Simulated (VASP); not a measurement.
Crystal: SrB.

```
CELL_PARAMETERS angstrom
0.00000 2.67836 2.67836
2.67836 0.00000 2.67836
2.67836 2.67836 0.00000
ATOMIC_POSITIONS crystal
Sr 0.50000 0.50000 0.50000
B 0.00000 0.00000 0.00000
```

The cell was generated, and may not be a known phase.

| Quantity | Value |
| --- | --- |
| Program | VASP 6.6.1 |
| Task | relaxation of cell and atoms |
| Functional | PBE |
| Potentials or basis | VASP PAW PBE potentials, release 64 (Sr_sv, B) |
| Cutoff | 500 eV |
| k mesh | 6 × 6 × 6 |
| Occupations | gaussian, width 0.1 eV |
| Spin | no spin polarisation |

At the start: pressure 20.6 GPa; volume 19.21 Å³/atom.

Q: How do energy, volume and symmetry change on relaxing?

A: Over 3 steps the energy falls by 365.7 meV/atom and the volume is 26.48 Å³/atom (+37.8 %); space group Fm-3m (No. 225, to 0.1 Å) before and after.

The path:
| step | energy change (eV) | largest force (eV/Å) | pressure (GPa) | volume (Å³) |
| --- | --- | --- | --- | --- |
| 1 | 0.0000 | 0.0000 | 20.58 | 38.43 |
| 2 | -0.7302 | 0.0000 | -0.49 | 53.85 |
| 3 | -0.7313 | 0.0000 | 0.08 | 52.96 |

Final structure:
```
Sr B
1.0
     0.00000    2.98056    2.98056
     2.98056    0.00000    2.98056
     2.98056    2.98056    0.00000
Sr B
1 1
Direct
  0.50000 0.50000 0.50000
  0.00000 0.00000 0.00000
```

Caveat: the volume moved by over 15 % at a fixed basis, so the end points are rough; an odd number of electrons without spin polarisation forces a metal; a magnetic or distorted state may lie lower.

Timing: the PBE cell relaxation behind this (2 atoms in its input) needed 20 s (wall time) on one MPI rank of Intel Xeon Platinum 8375C (Ice Lake). The command was `mpirun -np 1 vasp_std > vasp.out`. The host was shared, so the time is rough.
